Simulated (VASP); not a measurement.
# V2N3 (P-3m1) in VASP: notebook

V2N3 is run at these levels: PBEsol; tasks: single point.

All numbers are computed with VASP 6.6.1; they aren't measurements. Logs are shortened: lines on timing, memory, paths and dates and some standing lists are left out, and cuts for length are marked.

## (1) The cell of the first run

Symmetry: P-3m1, No. 164, trigonal system. The conventional cell has a = 2.863 Å, b = 2.863 Å, c = 6.196 Å, α = 90.00°, β = 90.00°, γ = 120.00°. Within 2.7 Å of V (site symmetry 3m) lie 6 N at 2.05 to 2.06 Å. Within 2.7 Å of N (site symmetry -3m) lie 6 V at 2.06 Å and 2 N at 2.43 Å. N (site symmetry 3m) has 1 N at 1.33 Å within 1.8 Å.

## (2) Single point, PBEsol (strain +0.0300 x Voigt [1, 1, 0, 0, 0, 0])

INCAR reads:

```
  PREC = Accurate
  ENCUT = 520
  EDIFF = 1E-6
  ISMEAR = 0
  SIGMA = 0.15
  LREAL = F
  LASPH = T
  NELM = 80
  ALGO = Normal
  ISIF = 2
  LWAVE = F
  LCHARG = F
  GGA = PS
  NBANDS = 28
```

KPOINTS reads:

```
Automatic mesh
0
Gamma
  18 18 8
```

POSCAR reads:

```
V2N3
1.0
    2.8631806036      0.0000000000      0.0000000000
   -1.4315903018      2.4795871383      0.0000000000
    0.0000000000      0.0000000000      6.1963538749
V N
2 3
Direct
    0.6666666667      0.3333333333      0.3021155180
    0.3333333333      0.6666666667      0.6978844820
    0.0000000000      0.0000000000      0.5000000000
    0.0000000000      0.0000000000      0.1074399115
    0.0000000000      0.0000000000      0.8925600885
```

Potentials or basis: VASP PAW PBE potentials, release 64 (V_sv, N).

Launch:

```console
> cat potpaw_PBE.64/V_sv/POTCAR potpaw_PBE.64/N/POTCAR > POTCAR
> mpirun -np 1 vasp_std > vasp.out
```

OUTCAR:

```text
PREC = Accurate
   ENCUT = 520
   EDIFF = 1E-6
   ISMEAR = 0
   LREAL = F
   LASPH = T
   NELM = 80
   ISIF = 2
   GGA = PS

 ion  position               nearest neighbor table
   1  0.667  0.333  0.302-   4 2.05   4 2.05   4 2.05   3 2.06   3 2.06   3 2.06
   2  0.333  0.667  0.698-   5 2.05   5 2.05   5 2.05   3 2.06   3 2.06   3 2.06
   3  0.000  0.000  0.500-   1 2.06   2 2.06   2 2.06   1 2.06   1 2.06   2 2.06
   4  0.000  0.000  0.107-   5 1.33   1 2.05   1 2.05   1 2.05
   5  0.000  0.000  0.893-   4 1.33   2 2.05   2 2.05   2 2.05

  LATTYP: Found a hexagonal cell.
 ALAT       =     2.8631806036
 C/A-ratio  =     2.1641505489

  Lattice vectors:

 A1 = (   2.8631806036,   0.0000000000,   0.0000000000)
 A2 = (  -1.4315903018,   2.4795871383,   0.0000000000)
 A3 = (   0.0000000000,   0.0000000000,   6.1963538749)

Analysis of symmetry for initial positions (statically):
=====================================================================
 Subroutine PRICEL returns:
 Original cell was already a primitive cell.

 Routine SETGRP: Setting up the symmetry group for a
 hexagonal supercell.

 Subroutine GETGRP returns: Found 12 space group operations
 (whereof 12 operations were pure point group operations)
 out of a pool of 24 trial point group operations.

The static configuration has the point symmetry D_3d.

Analysis of symmetry for dynamics (positions and initial velocities):
=====================================================================
 Subroutine PRICEL returns:
 Original cell was already a primitive cell.

 Routine SETGRP: Setting up the symmetry group for a
 hexagonal supercell.

 Subroutine GETGRP returns: Found 12 space group operations
 (whereof 12 operations were pure point group operations)
 out of a pool of 24 trial point group operations.

The dynamic configuration has the point symmetry D_3d.

 Subroutine INISYM returns: Found 12 space group operations
 (whereof 12 operations are pure point group operations),
 and found     1 'primitive' translations

----------------------------------------------------------------------------------------

                                     Primitive cell

  volume of cell :      43.9911

  direct lattice vectors                    reciprocal lattice vectors
     2.863180604  0.000000000  0.000000000     0.349261936  0.201646473  0.000000000
    -1.431590302  2.479587138  0.000000000     0.000000000  0.403292945  0.000000000
     0.000000000  0.000000000  6.196353875     0.000000000  0.000000000  0.161385231

  length of vectors
     2.863180604  2.863180604  6.196353875     0.403292945  0.403292945  0.161385231

  position of ions in fractional coordinates (direct lattice)
     0.666666667  0.333333333  0.302115518
     0.333333333  0.666666667  0.697884482
     0.000000000  0.000000000  0.500000000
     0.000000000  0.000000000  0.107439912
     0.000000000  0.000000000  0.892560088

  ion indices of the primitive-cell ions
   primitive index   ion index
                 1           1
                 2           2
                 3           3
                 4           4
                 5           5

----------------------------------------------------------------------------------------

 KPOINTS: Automatic mesh

Automatic generation of k-mesh.
 Grid dimensions read from file:
 generate k-points for:   18   18    8

 Generating k-lattice:

  Cartesian coordinates                     Fractional coordinates (reciprocal lattice)
     0.019403441  0.011202582  0.000000000     0.055555556  0.000000000  0.000000000
     0.000000000  0.022405164  0.000000000     0.000000000  0.055555556  0.000000000
     0.000000000  0.000000000  0.020173154     0.000000000  0.000000000  0.125000000

  Length of vectors
     0.022405164  0.022405164  0.020173154

  Shift w.r.t. Gamma in fractional coordinates (k-lattice)
     0.000000000  0.000000000  0.000000000

 Subroutine IBZKPT returns following result:
 ===========================================

 Found    266 irreducible k-points:

 Following reciprocal coordinates:
            Coordinates               Weight
  0.000000  0.000000  0.000000      1.000000
  0.055556  0.000000  0.000000      6.000000
  0.111111  0.000000  0.000000      6.000000
  0.166667  0.000000  0.000000      6.000000
  0.222222  0.000000  0.000000      6.000000
  0.277778  0.000000  0.000000      6.000000
[... 16 lines left out ...]
  0.333333  0.111111  0.000000     12.000000
  0.388889  0.111111  0.000000     12.000000
 [... further k-points ...]
   k-points           NKPTS =    266   k-points in BZ     NKDIM =    266   number of bands    NBANDS=     28
   number of dos      NEDOS =    301   number of ions     NIONS =      5
   total plane-waves  NPLWV =  27648
   dimension x,y,z NGX =    24 NGY =   24 NGZ =   48
   dimension x,y,z NGXF=    48 NGYF=   48 NGZF=   96
   ions per type =               2   3
   NGX,Y,Z   is equivalent  to a cutoff of  13.94, 13.94, 12.88 a.u.
   NGXF,Y,Z  is equivalent  to a cutoff of  27.87, 27.87, 25.76 a.u.
 SYSTEM =  unknown system
   PREC   = accura    normal or accurate (medium, high low for compatibility)
   ISTART =      0    job   : 0-new  1-cont  2-samecut
   ICHARG =      2    charge: 1-file 2-atom 10-const
   ISPIN  =      1    spin polarized calculation?
   LNONCOLLINEAR =      F non collinear calculations
   LSORBIT =      F    spin-orbit coupling
   LASPH  =      T    aspherical Exc in radial PAW
   ENCUT  =  520.0 eV  38.22 Ry    6.18 a.u.   5.32  5.32 11.52*2*pi/ulx,y,z
   NELM   =     80;   NELMIN=  2; NELMDL= -5     # of ELM steps
   EDIFF  = 0.1E-05   stopping-criterion for ELM
   LREAL  =      F    real-space projection
   EDIFFG = 0.1E-04   stopping-criterion for IOM
   NSW    =      0    number of steps for IOM
   IBRION =     -1    ionic relax: 0-MD 1-quasi-New 2-CG
   NFREE  =      0    steps in history (QN), initial steepest desc. (CG)
   ISIF   =      2    stress and relaxation
   ISYM   =      2    0-nonsym 1-usesym 2-fastsym
   POTIM  = 0.5000    time-step for ionic-motion
   TEBEG  =    0.0;   TEEND  =   0.0 temperature during run
   PSTRESS=    0.0 pullay stress
   NELECT =      41.0000    total number of electrons
   NUPDOWN=      -1.0000    fix difference up-down
   EMIN   =  10.00;   EMAX   =-10.00  energy-range for DOS
   EFERMI =   0.00;   METHOD = LEGACY
   ISMEAR =     0;   SIGMA  =   0.15  broadening in eV -4-tet -1-fermi 0-gaus
   EFERMI_NEDOS =   21; number of points for ismear=-14 and -15
   IALGO  =     38    algorithm
   IMIX   =      4    mixing-type and parameters
     AMIX     =   0.40;   BMIX     =  1.00
     AMIX_MAG =   1.60;   BMIX_MAG =  1.00
  volume/ion in A,a.u.               =       8.80        59.37
  Fermi-wavevector in a.u.,A,eV,Ry     =   1.599121  3.021901 34.792657  2.557188
  Thomas-Fermi vector in A             =   2.696464
   LORBIT       =      0    0 simple, 1 ext, 2 COOP (PROOUT), +10 PAW based schemes
   GGA     = PS    functional components
   LHFCALC =     F    Hartree Fock is set to
   AEXX    =    0.0000 exact exchange contribution
   IVDW    =     0    specifies the selected vdW correction
   LEPSILON=     F    determine dielectric tensor
   LRPA    =     F    only Hartree local field effects (RPA)
 non-spin polarized calculation
 Gauss-broadening in eV      SIGMA  =   0.15
  energy-cutoff  :      520.00
  volume of cell :       43.99
 maximum number of plane-waves:      1200
 NGX is ok and might be reduce to    24
   NGX = 11   NGY = 11   NGZ = 23

 number of electron      41.0000006 magnetization

 Free energy of the ion-electron system (eV)
  ---------------------------------------------------
  ext. energy  EPLUGINS =         0.00000000
  ---------------------------------------------------
  free energy    TOTEN  =       -49.75804314 eV

  energy without entropy =      -49.72918481  energy(sigma->0) =      -49.74361397

 E-fermi :   9.5983     XC(G=0): -13.2522

 val. band max:        9.5976657826   @ k =  -0.0556   0.3889   0.1250
 cond. band min:       9.6015364938   @ k =   0.3333   0.3333   0.2500
 fundamental gap:      0.0038707112
 Fermi energy:         9.5983464993

 k-point     1 :       0.0000    0.0000    0.0000
  band No.  band energies     occupation
      1     -54.9615      2.00000
      2     -54.9289      2.00000
      3     -28.9991      2.00000
      4     -28.7572      2.00000
      5     -28.7572      2.00000
      6     -28.7495      2.00000
[... 20 lines left out ...]
     27      13.0276      0.00000
     28      13.6112      0.00000

 k-point     2 :       0.0556    0.0000    0.0000
  band No.  band energies     occupation
      1     -54.9594      2.00000
      2     -54.9273      2.00000
      3     -28.9952      2.00000
      4     -28.7747      2.00000
      5     -28.7609      2.00000
      6     -28.7521      2.00000
[... 20 lines left out ...]
     27      13.0382      0.00000
     28      13.5872      0.00000

 k-point     3 :       0.1111    0.0000    0.0000
  band No.  band energies     occupation
      1     -54.9535      2.00000
      2     -54.9227      2.00000
      3     -28.9843      2.00000
      4     -28.8150      2.00000
      5     -28.7879      2.00000
      6     -28.7714      2.00000
[... 20 lines left out ...]
     27      13.0787      0.00000
     28      13.5205      0.00000

 k-point     4 :       0.1667    0.0000    0.0000
  band No.  band energies     occupation
      1     -54.9443      2.00000
      2     -54.9157      2.00000
      3     -28.9704      2.00000
      4     -28.8740      2.00000
      5     -28.8395      2.00000
      6     -28.7869      2.00000
[... 578 lines left out ...]
     27      12.8269      0.00000
     28      13.6301      0.00000

 k-point    23 :       0.3333    0.1111    0.0000
  band No.  band energies     occupation
      1     -54.8961      2.00000
      2     -54.8824      2.00000
      3     -29.1496      2.00000
      4     -29.1069      2.00000
      5     -28.8859      2.00000
      6     -28.8490      2.00000
[... 20 lines left out ...]
     27      12.9131      0.00000
     28      13.5984      0.00000

 k-point    24 :       0.3889    0.1111    0.0000
  band No.  band energies     occupation
      1     -54.8895      2.00000
      2     -54.8790      2.00000
      3     -29.1828      2.00000
      4     -29.1352      2.00000
      5     -28.8972      2.00000
      6     -28.8546      2.00000
[... 20 lines left out ...]
     27      13.0626      0.00000
     28      13.6045      0.00000

 [... further k-points ...]
[... 5 lines left out ...]
  --------------------------------------------------------------------------------------
  -------------------------------------------------------------------------------------
  Total       -5.0294634     -5.0294634     -1.7404826      0.0000000      0.0000000      0.0000000
  in kB     -183.1757175   -183.1757175    -63.3892966      0.0000000      0.0000000      0.0000000
  external PRESSURE =    -143.2469105 kB  Pullay stress =       0.0000000 kB

 VOLUME and BASIS-vectors are now :
 -----------------------------------------------------------------------------
  energy-cutoff  :      520.00
  volume of cell :       43.99
      direct lattice vectors                 reciprocal lattice vectors
     2.863180604  0.000000000  0.000000000     0.349261936  0.201646473  0.000000000
    -1.431590302  2.479587138  0.000000000     0.000000000  0.403292945  0.000000000
     0.000000000  0.000000000  6.196353875     0.000000000  0.000000000  0.161385231

 POSITION                                       TOTAL-FORCE (eV/Angst)
 -----------------------------------------------------------------------------------
      1.43159      0.82653      1.87201         0.000000      0.000000      0.094130
     -0.00000      1.65306      4.32434        -0.000000      0.000000     -0.094130
      0.00000      0.00000      3.09818         0.000000      0.000000      0.000000
      0.00000      0.00000      0.66574         0.000000      0.000000      0.337453
      0.00000      0.00000      5.53062        -0.000000     -0.000000     -0.337453
 -----------------------------------------------------------------------------------
    total drift:                               -0.000000      0.000000      0.000000

  FREE ENERGIE OF THE ION-ELECTRON SYSTEM (eV)
  ---------------------------------------------------
  free  energy   TOTEN  =       -49.7580431435 eV

  energy  without entropy=      -49.7291848051  energy(sigma->0) =      -49.74361397
```

Run time: 4.7 min. Hardware: 1 thread of Intel Xeon 6975P-C, shared host; peak memory 0.37 GiB.

What came out:

```yaml
Free_energy: -49.7580 eV
Pressure: -14.3 GPa
Largest_force: 0.337 eV/Å
```

Forces in eV/Å, atoms in the order of the input:
```
V    0.000  0.000  0.094
V    0.000  0.000 -0.094
N    0.000  0.000  0.000
N    0.000  0.000  0.337
N    0.000  0.000 -0.337
```

Levels at points of the mesh, in eV from the Fermi level:
```
           k point  band 18  band 19  band 20  band 21  band 22  band 23
(0.00, 0.00, 0.00)    -2.06    -2.06    -0.55     0.27     0.27     1.11
(0.50, 0.00, 0.00)    -3.22    -1.35    -1.19     0.32     1.55     1.75
(0.00, 0.00, 0.50)    -1.25    -1.22    -1.22     0.13     0.13     1.06
(0.50, 0.00, 0.50)    -2.18    -1.68    -0.75     0.35     1.49     2.01
```

Caveat: the cell differs from its parent crystal (strain +0.0300 x Voigt [1, 1, 0, 0, 0, 0]); the PAW data sets were made with another functional, which shifts forces and pressure a little; the run has no spin polarisation.

(Continued in part 2 of 2.)
